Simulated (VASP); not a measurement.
# Al in VASP: a series of runs

The runs below take Al through single point, with PBE+D3(BJ), PBEsol.

Program: VASP 6.6.1. These are calculated values, not measurements. Logs are shortened: lines on timing, memory, paths and dates and some standing lists are left out, and cuts for length are marked.

### 1 The cell of the first run

The cell holds a slab with vacuum, 4 atoms: a = 2.864 Å, b = 2.864 Å, c = 23.515 Å, α = 90.00°, β = 90.00°, γ = 60.00°.

### 2 Single point, PBE+D3(BJ)

Input file INCAR:

```
SYSTEM = Al
PREC = Accurate ; ENCUT = 400
EDIFF = 1E-6 ; ISMEAR = 1
SIGMA = 0.1 ; LREAL = .FALSE.
LASPH = .TRUE. ; NELM = 120
ALGO = Normal ; ISIF = 2
LWAVE = .FALSE. ; LCHARG = .FALSE.
GGA = PE ; IVDW = 12
NBANDS = 14 ; GGA_COMPAT = .FALSE.
NELMDL = -8
```

Input file KPOINTS:

```
regular mesh
0
G
  11 11 1
  0 0 0
```

Input file POSCAR:

```
Al
1.0
    2.8637824638      0.0000000000      0.0000000000
    1.4318912319      2.4801083646      0.0000000000
    0.0000000000      0.0000000000     23.5148057707
Al
4
Direct
    0.0000000000      0.0000000000      0.1063160000
    0.3333333300      0.3333333300      0.2057541400
    0.6661878414      0.6667217823      0.3023403522
   -0.0003285417     -0.0000776879      0.3996374850
```

Potentials or basis: VASP PAW PBE potentials, release 64 (Al).

Run with:

```sh
$ cat potpaw_PBE.64/Al/POTCAR > POTCAR
$ mpirun -np 1 vasp_std > vasp.out
```

OUTCAR:

```text
SYSTEM = Al
   PREC = Accurate
   ENCUT = 400
   EDIFF = 1E-6
   ISMEAR = 1
   LREAL = .FALSE.
   LASPH = .TRUE.
   NELM = 120
   ISIF = 2
   GGA = PE
   IVDW = 12
   NELMDL = -8
 IVDW          = 12

 ion  position               nearest neighbor table
   1  0.000  0.000  0.106-   2 2.86   2 2.86   2 2.86
   2  0.333  0.333  0.206-   3 2.81   3 2.81   3 2.81   1 2.86   1 2.86   1 2.86
   3  0.666  0.667  0.302-   2 2.81   2 2.81   2 2.81   4 2.82   4 2.82   4 2.82
   4  1.000  1.000  0.400-   3 2.82   3 2.82   3 2.82

  LATTYP: Found a hexagonal cell.
 ALAT       =     2.8637824638
 C/A-ratio  =     8.2111005524

  Lattice vectors:

 A1 = (  -1.4318912319,  -2.4801083646,   0.0000000000)
 A2 = (   2.8637824638,   0.0000000000,   0.0000000000)
 A3 = (   0.0000000000,   0.0000000000,  23.5148057707)

Analysis of symmetry for initial positions (statically):
=====================================================================
 Subroutine PRICEL returns:
 Original cell was already a primitive cell.

 Routine SETGRP: Setting up the symmetry group for a
 hexagonal supercell.

 Subroutine GETGRP returns: Found  1 space group operations
 (whereof  1 operations were pure point group operations)
 out of a pool of 24 trial point group operations.

The static configuration has the point symmetry C_1 .

Analysis of symmetry for dynamics (positions and initial velocities):
=====================================================================
 Subroutine PRICEL returns:
 Original cell was already a primitive cell.

 Routine SETGRP: Setting up the symmetry group for a
 hexagonal supercell.

 Subroutine GETGRP returns: Found  1 space group operations
 (whereof  1 operations were pure point group operations)
 out of a pool of 24 trial point group operations.

The dynamic configuration has the point symmetry C_1 .

 Subroutine INISYM returns: Found  1 space group operations
 (whereof  1 operations are pure point group operations),
 and found     1 'primitive' translations

----------------------------------------------------------------------------------------

                                     Primitive cell

  volume of cell :     167.0137

  direct lattice vectors                    reciprocal lattice vectors
     2.863782464  0.000000000  0.000000000     0.349188534 -0.201604094  0.000000000
     1.431891232  2.480108365  0.000000000     0.000000000  0.403208188  0.000000000
     0.000000000  0.000000000 23.514805771     0.000000000  0.000000000  0.042526398

  length of vectors
     2.863782464  2.863782464 23.514805771     0.403208188  0.403208188  0.042526398

  position of ions in fractional coordinates (direct lattice)
     0.000000000  0.000000000  0.106316000
     0.333333330  0.333333330  0.205754140
     0.666187841  0.666721782  0.302340352
     0.999671458  0.999922312  0.399637485

  ion indices of the primitive-cell ions
   primitive index   ion index
                 1           1
                 2           2
                 3           3
                 4           4

----------------------------------------------------------------------------------------

 KPOINTS: regular mesh

Automatic generation of k-mesh.
 Grid dimensions read from file:
 generate k-points for:   11   11    1

 Generating k-lattice:

  Cartesian coordinates                     Fractional coordinates (reciprocal lattice)
     0.031744412 -0.018327645  0.000000000     0.090909091 -0.000000000  0.000000000
     0.000000000  0.036655290  0.000000000     0.000000000  0.090909091  0.000000000
     0.000000000  0.000000000  0.042526398     0.000000000  0.000000000  1.000000000

  Length of vectors
     0.036655290  0.036655290  0.042526398

  Shift w.r.t. Gamma in fractional coordinates (k-lattice)
     0.000000000  0.000000000  0.000000000

 Subroutine IBZKPT returns following result:
 ===========================================

 Found     61 irreducible k-points:

 Following reciprocal coordinates:
            Coordinates               Weight
  0.000000  0.000000  0.000000      1.000000
  0.090909 -0.000000  0.000000      2.000000
  0.090909  0.090909  0.000000      2.000000
  0.000000  0.090909  0.000000      2.000000
  0.181818  0.000000  0.000000      2.000000
  0.181818  0.181818  0.000000      2.000000
[... 16 lines left out ...]
  0.181818 -0.090909  0.000000      2.000000
 -0.090909 -0.272727  0.000000      2.000000
 [... further k-points ...]
   k-points           NKPTS =     61   k-points in BZ     NKDIM =     61   number of bands    NBANDS=     14
   number of dos      NEDOS =    301   number of ions     NIONS =      4
   total plane-waves  NPLWV =  64000
   dimension x,y,z NGX =    20 NGY =   20 NGZ =  160
   dimension x,y,z NGXF=    40 NGYF=   40 NGZF=  320
   ions per type =               4
   NGX,Y,Z   is equivalent  to a cutoff of  11.61, 11.61, 11.31 a.u.
   NGXF,Y,Z  is equivalent  to a cutoff of  23.22, 23.22, 22.62 a.u.
 SYSTEM =  Al
   PREC   = accura    normal or accurate (medium, high low for compatibility)
   ISTART =      0    job   : 0-new  1-cont  2-samecut
   ICHARG =      2    charge: 1-file 2-atom 10-const
   ISPIN  =      1    spin polarized calculation?
   LNONCOLLINEAR =      F non collinear calculations
   LSORBIT =      F    spin-orbit coupling
   LASPH  =      T    aspherical Exc in radial PAW
   ENCUT  =  400.0 eV  29.40 Ry    5.42 a.u.   4.67  4.67 38.35*2*pi/ulx,y,z
   NELM   =    120;   NELMIN=  2; NELMDL= -8     # of ELM steps
   EDIFF  = 0.1E-05   stopping-criterion for ELM
   LREAL  =      F    real-space projection
   EDIFFG = 0.1E-04   stopping-criterion for IOM
   NSW    =      0    number of steps for IOM
   IBRION =     -1    ionic relax: 0-MD 1-quasi-New 2-CG
   NFREE  =      0    steps in history (QN), initial steepest desc. (CG)
   ISIF   =      2    stress and relaxation
   ISYM   =      2    0-nonsym 1-usesym 2-fastsym
   POTIM  = 0.5000    time-step for ionic-motion
   TEBEG  =    0.0;   TEEND  =   0.0 temperature during run
   PSTRESS=    0.0 pullay stress
   NELECT =      12.0000    total number of electrons
   NUPDOWN=      -1.0000    fix difference up-down
   EMIN   =  10.00;   EMAX   =-10.00  energy-range for DOS
   EFERMI =   0.00;   METHOD = LEGACY
   ISMEAR =     1;   SIGMA  =   0.10  broadening in eV -4-tet -1-fermi 0-gaus
   EFERMI_NEDOS =   21; number of points for ismear=-14 and -15
   IALGO  =     38    algorithm
   IMIX   =      4    mixing-type and parameters
     AMIX     =   0.40;   BMIX     =  1.00
     AMIX_MAG =   1.60;   BMIX_MAG =  1.00
  volume/ion in A,a.u.               =      41.75       281.77
  Fermi-wavevector in a.u.,A,eV,Ry     =   0.680588  1.286126  6.302227  0.463201
  Thomas-Fermi vector in A             =   1.759123
   LORBIT       =      0    0 simple, 1 ext, 2 COOP (PROOUT), +10 PAW based schemes
   GGA     = PE    functional components
   LHFCALC =     F    Hartree Fock is set to
   AEXX    =    0.0000 exact exchange contribution
   IVDW    =    12    specifies the selected vdW correction
   LEPSILON=     F    determine dielectric tensor
   LRPA    =     F    only Hartree local field effects (RPA)
 non-spin polarized calculation
 Methfessel and Paxton  Order N= 1 SIGMA  =   0.10
  energy-cutoff  :      400.00
  volume of cell :      167.01
 maximum number of plane-waves:      3077
   NGX =  9   NGY =  9   NGZ = 77

 number of electron      12.0000000 magnetization

 Free energy of the ion-electron system (eV)
  ---------------------------------------------------
  ext. energy  EPLUGINS =         0.00000000
  ---------------------------------------------------
  free energy    TOTEN  =       -14.20179005 eV

  energy without entropy =      -14.19532345  energy(sigma->0) =      -14.19963452

 E-fermi :   0.8603     XC(G=0):  -4.8047

 val. band max:        0.8581889927   @ k =   0.2727   0.4545   0.0000
 cond. band min:       0.8603133233   @ k =  -0.0909   0.2727   0.0000
 fundamental gap:      0.0021243306
 Fermi energy:         0.8602946870

 k-point     1 :       0.0000    0.0000    0.0000
  band No.  band energies     occupation
      1     -10.0755      2.00000
      2      -8.9398      2.00000
      3      -7.3132      2.00000
      4      -4.9878      2.00000
      5      -2.5507      2.00000
      6       0.4224      2.00000
      7       2.9700      0.00000
      8       4.3713      0.00000
      9       4.7551      0.00000
     10       6.0061      0.00000
     11       6.1721      0.00000
     12       8.4282      0.00000
     13       8.4865      0.00000
     14      11.4306      0.00000

 k-point     2 :       0.0909   -0.0000    0.0000
  band No.  band energies     occupation
      1      -9.8772      2.00000
      2      -8.7425      2.00000
      3      -7.1175      2.00000
      4      -4.7926      2.00000
      5      -2.3646      2.00000
      6       0.6075      2.00204
      7       3.1546      0.00000
      8       4.5652      0.00000
      9       4.9520      0.00000
     10       6.1948      0.00000
     11       6.3558      0.00000
     12       8.4829      0.00000
     13       8.6457      0.00000
     14       8.8615      0.00000
[... 343 lines left out ...]
      1      -8.6930      2.00000
      2      -7.5649      2.00000
      3      -5.9500      2.00000
      4      -3.6318      2.00000
      5      -1.2525      2.00000
      6       1.6630     -0.00000
      7       3.6761      0.00000
      8       4.4704      0.00000
      9       4.8969      0.00000
     10       5.6692      0.00000
     11       5.9765      0.00000
     12       6.1563      0.00000
     13       6.3991      0.00000
     14       6.9475      0.00000

 k-point    24 :      -0.0909   -0.2727    0.0000
  band No.  band energies     occupation
      1      -8.6930      2.00000
      2      -7.5649      2.00000
      3      -5.9500      2.00000
      4      -3.6318      2.00000
      5      -1.2524      2.00000
      6       1.6629     -0.00000
      7       3.6767      0.00000
      8       4.4700      0.00000
      9       4.8968      0.00000
     10       5.6694      0.00000
     11       5.9766      0.00000
     12       6.1561      0.00000
     13       6.3994      0.00000
     14       6.9468      0.00000

 [... further k-points ...]

------------------------ aborting loop because EDIFF is reached ----------------------------------------

 Edisp (eV)   -1.02224

 E8    (eV) :    -0.4732

  FORCE on cell =-STRESS in cart. coord.  units (eV):
  Direction    XX          YY          ZZ          XY          YZ          ZX
  --------------------------------------------------------------------------------------
  -------------------------------------------------------------------------------------
  Total      -1.79916    -1.79838    -0.44717    -0.00035     0.00011     0.00191
  in kB     -17.25946   -17.25198    -4.28970    -0.00335     0.00104     0.01831
  external pressure =      -12.93 kB  Pullay stress =        0.00 kB

 VOLUME and BASIS-vectors are now :
 -----------------------------------------------------------------------------
  energy-cutoff  :      400.00
  volume of cell :      167.01
      direct lattice vectors                 reciprocal lattice vectors
     2.863782464  0.000000000  0.000000000     0.349188534 -0.201604094  0.000000000
     1.431891232  2.480108365  0.000000000     0.000000000  0.403208188  0.000000000
     0.000000000  0.000000000 23.514805771     0.000000000  0.000000000  0.042526398

 POSITION                                       TOTAL-FORCE (eV/Angst)
 -----------------------------------------------------------------------------------
      0.00000      0.00000      2.50000        -0.000045      0.000039      0.163322
      1.43189      0.82670      4.83827        -0.000854      0.000050     -0.153633
      2.86249      1.65354      7.10947         0.001004     -0.000263      0.002806
      4.29462      2.47992      9.39740        -0.000105      0.000175     -0.012494
 -----------------------------------------------------------------------------------
    total drift:                                0.000000      0.000000      0.000028

  FREE ENERGIE OF THE ION-ELECTRON SYSTEM (eV)
  ---------------------------------------------------
  free  energy   TOTEN  =       -15.2240323107 eV

  energy  without entropy=      -15.2175657180  energy(sigma->0) =      -15.22187678
```

Wall time 3 min (1 thread of Intel Xeon (Emerald Rapids), shared host); peak memory 0.28 GiB.

What came out:

* Free energy: -15.2240 eV
* Largest force: 0.163 eV/Å
* Band gap on the k mesh: zero (bands 6 and 7 overlap by 2.18 eV)
* Dispersion energy per atom: -0.256 eV

Forces on the atoms (eV/Å):
```
Al   0.000  0.000  0.163
Al  -0.001  0.000 -0.154
Al   0.001  0.000  0.003
Al   0.000  0.000 -0.012
```

Caveat: there is no dipole correction, which matters where the two faces differ.

### 3 Single point, PBEsol

Input file INCAR:

```
SYSTEM = Al
PREC = Accurate ; ENCUT = 400
EDIFF = 1E-6 ; ISMEAR = 1
SIGMA = 0.1 ; LREAL = .FALSE.
LASPH = .TRUE. ; NELM = 120
ALGO = Normal ; ISIF = 2
LWAVE = .FALSE. ; LCHARG = .TRUE.
GGA = PS ; LELF = .TRUE.
LVHAR = .TRUE. ; NBANDS = 14
GGA_COMPAT = .FALSE. ; NELMDL = -8
```

Input file KPOINTS:

```
Automatic mesh
0
G
  11 11 1
  0 0 0
```

Edit POSCAR of step 2 so:

```diff
@@ -10,3 +10,3 @@
     0.3333333300      0.3333333300      0.2057541400
-    0.6661878414      0.6667217823      0.3023403522
-   -0.0003285417     -0.0000776879      0.3996374850
+    0.6661921800      0.6667211600      0.3023399700
+   -0.0003256000     -0.0000773000      0.3996360600
```

Potentials or basis: VASP PAW PBE potentials, release 64 (Al).

Run with:

```sh
$ cat potpaw_PBE.64/Al/POTCAR > POTCAR
$ mpirun -np 1 vasp_std > vasp.out
```

OUTCAR:

```text
SYSTEM = Al
   PREC = Accurate
   ENCUT = 400
   EDIFF = 1E-6
   ISMEAR = 1
   LREAL = .FALSE.
   LASPH = .TRUE.
   NELM = 120
   ISIF = 2
   GGA = PS
   NELMDL = -8

 ion  position               nearest neighbor table
   1  0.000  0.000  0.106-   2 2.86   2 2.86   2 2.86
   2  0.333  0.333  0.206-   3 2.81   3 2.81   3 2.81   1 2.86   1 2.86   1 2.86
   3  0.666  0.667  0.302-   2 2.81   2 2.81   2 2.81   4 2.82   4 2.82   4 2.82
   4  1.000  1.000  0.400-   3 2.82   3 2.82   3 2.82

  LATTYP: Found a hexagonal cell.
[... 607 lines left out ...]
  Direction    XX          YY          ZZ          XY          YZ          ZX
  --------------------------------------------------------------------------------------
  -------------------------------------------------------------------------------------
  Total       -1.3197818     -1.3190183     -0.2244734     -0.0002748      0.0001102      0.0018902
  in kB      -12.6607849    -12.6534607     -2.1533934     -0.0026361      0.0010570      0.0181333
  external PRESSURE =      -9.1558797 kB  Pullay stress =       0.0000000 kB

 VOLUME and BASIS-vectors are now :
 -----------------------------------------------------------------------------
  energy-cutoff  :      400.00
  volume of cell :      167.01
      direct lattice vectors                 reciprocal lattice vectors
     2.863782464  0.000000000  0.000000000     0.349188534 -0.201604094  0.000000000
     1.431891232  2.480108365  0.000000000     0.000000000  0.403208188  0.000000000
     0.000000000  0.000000000 23.514805771     0.000000000  0.000000000  0.042526398

 POSITION                                       TOTAL-FORCE (eV/Angst)
 -----------------------------------------------------------------------------------
      0.00000      0.00000      2.50000        -0.000043      0.000038      0.142497
      1.43189      0.82670      4.83827        -0.000851      0.000050     -0.188599
      2.86250      1.65354      7.10947         0.001000     -0.000262      0.040301
      4.29463      2.47992      9.39736        -0.000106      0.000174      0.005801
 -----------------------------------------------------------------------------------
    total drift:                               -0.000000      0.000000     -0.000005

  FREE ENERGIE OF THE ION-ELECTRON SYSTEM (eV)
  ---------------------------------------------------
  free  energy   TOTEN  =       -15.4555479040 eV

  energy  without entropy=      -15.4490257610  energy(sigma->0) =      -15.45337386
```

OSZICAR:

```text
N       E                     dE             d eps       ncg     rms          rms(c)
DAV:   1     0.186312212101E+02    0.18631E+02   -0.33733E+03  1708   0.496E+02
DAV:   2    -0.148240083534E+02   -0.33455E+02   -0.31130E+02  2296   0.908E+01
DAV:   3    -0.161172291163E+02   -0.12932E+01   -0.12679E+01  2352   0.174E+01
[... 19 lines left out ...]
DAV:  23    -0.154555204784E+02   -0.29468E-04   -0.22951E-06  1774   0.424E-03    0.147E-03
DAV:  24    -0.154555426977E+02   -0.22219E-04   -0.21176E-06  1762   0.357E-03    0.102E-03
DAV:  25    -0.154555462076E+02   -0.35099E-05   -0.23423E-07  1786   0.154E-03    0.706E-04
DAV:  26    -0.154555477284E+02   -0.15208E-05   -0.72729E-08  1576   0.844E-04    0.189E-04
DAV:  27    -0.154555479040E+02   -0.17561E-06   -0.56765E-09  1492   0.349E-04
   1 F= -.15455548E+02 E0= -.15453374E+02  d E =-.652214E-02
```

Run time: 3.1 min. Hardware: 1 thread of Intel Xeon (Emerald Rapids), shared host; peak memory 0.27 GiB.

Results:

- Free energy: -15.4555 eV
- Largest force: 0.189 eV/Å
- Band gap on the k mesh: zero (bands 6 and 7 overlap by 2.17 eV)

Forces on the atoms (eV/Å):
```
Al   0.000  0.000  0.142
Al  -0.001  0.000 -0.189
Al   0.001  0.000  0.040
Al   0.000  0.000  0.006
```

Caveat: there is no dipole correction, which matters where the two faces differ; the PAW data sets were made with another functional, which shifts forces and pressure a little.

The gap in the log of VASP goes by the Fermi energy; the results here count the filled bands.